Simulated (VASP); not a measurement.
Here is a VASP 6.6.1 calculation.

Contents of POSCAR:

```
WS2
1.0
    3.2155646978      0.0000000000      0.0000000000
   -1.6077823489      2.7847607158      0.0000000000
    0.0000000000      0.0000000000     24.7400000000
S W
2 1
Direct
    0.6666666667      0.3333333333      0.3045027957
    0.6666666667      0.3333333333      0.4296633201
    0.3333333333      0.6666666667      0.3670701094
```

The input INCAR.step1:

```
ALGO = Normal ; DIPOL = 0.5 0.5 0.367
EDIFF = 1E-5 ; ENCUT = 440
GGA = PE ; GGA_COMPAT = False
IDIPOL = 3 ; ISMEAR = 0
LASPH = True ; LCHARG = False
LDIPOL = True ; LREAL = False
LWAVE = True ; NBANDS = 20
NELM = 120 ; NELMDL = -8
PREC = Accurate ; SIGMA = 0.04
```

The input INCAR.step2:

```
ALGO = Normal ; DIPOL = 0.5 0.5 0.367
EDIFF = 1E-6 ; ENCUT = 440
GGA_COMPAT = False ; IDIPOL = 3
ISIF = 2 ; ISMEAR = 0
ISTART = 1 ; LASPH = True
LCHARG = False ; LDIPOL = True
LMIXTAU = True ; LREAL = False
LWAVE = False ; METAGGA = R2SCAN
NBANDS = 20 ; NELM = 120
PREC = Accurate ; SIGMA = 0.04
```

Contents of KPOINTS:

```
k-points
0
Gamma
  12 12 1
```

Potentials or basis: VASP PAW PBE potentials, release 64 (S, W_sv).

Launch:

```bash
$ cat potpaw_PBE.64/S/POTCAR potpaw_PBE.64/W_sv/POTCAR > POTCAR
$ cp INCAR.step1 INCAR
$ mpirun -np 1 vasp_std > vasp.out
$ cp INCAR.step2 INCAR
$ mpirun -np 1 vasp_std > vasp.out
```

Problem. Estimate the band gap on the k mesh.

Solution. 1.63 eV (least direct gap 1.78 eV).

Problem. What does it give for the largest force?

Solution. 0.012 eV/Å.

Forces in eV/Å, atoms in the order of the input:
```
S    0.000  0.000 -0.012
S    0.000  0.000  0.002
W    0.000  0.000  0.011
```

Caveat: the PAW data sets were made with another functional, which shifts forces and pressure a little; spin-orbit coupling is left out, which moves the levels of the heavy elements.

Run time: the r2SCAN single point behind this (3 atoms in its input) needed 7.9 min of wall time on one MPI rank of Intel Xeon 8259CL. The host was shared with other jobs, which can slow a run.
